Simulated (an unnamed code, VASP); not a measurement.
## One calculation of CuO, two programs

```xyz
4
Lattice="2.3906 -1.7470 0.0000 2.3906 1.7470 0.0000 -0.8774 0.0000 5.1587" Properties=species:S:1:pos:R:3 pbc="T T T"
Cu    0.7566   -0.8623    2.5793
Cu    1.1953    0.8623    0.0000
O     1.6743    0.2897    3.8881
O     2.1130   -0.2897    1.3088
```

Alike in both runs: task single point; functional RPBE; k mesh 10 × 10 × 5; occupations fermi-dirac, width 0.05 eV; no spin polarisation.

|  | VASP | unnamed code |
| --- | --- | --- |
| version | VASP 6.6.1 | unnamed code |
| potentials or method | VASP PAW PBE potentials, release 64 (Cu_sv_GW, O_h) | unnamed-code PAW |
| plane-wave cutoff (eV) | 1340 | 420 |
| valence electrons in the cell | 50 | 50 |

The unnamed code gave:

- gap on the k mesh at the Fermi level (eV): none
- pressure (GPa): 1.3
- traceless stress, the component that is largest in VASP (GPa): 2.21
- rms of the force components (eV/Å): 0.377

What did VASP give for the same quantities?

gap on the k mesh at the Fermi level (eV): none; pressure (GPa): 1.1; traceless stress, the component that is largest in VASP (GPa): 2.21; rms of the force components (eV/Å): 0.378.

VASP's potentials were made for PBE, not for RPBE. Atom by atom the forces differ by 0.001 eV/Å (rms over components). A gap of «none» marks a metal or a gap that the smearing closes.

Run times:

- unnamed code: 9.5 s of wall time on 2 threads of an Arm Neoverse V1, started by `dft run input.yaml --threads 2 --pin off --max-ram 5632MiB --backend cpu --events-out ev --progress --plain --runs-dir out`.

Each run was timed once on a shared host, so it is rough. A time includes anything else that the run computed. The unnamed code was a development build. These times show the scale of the cost.
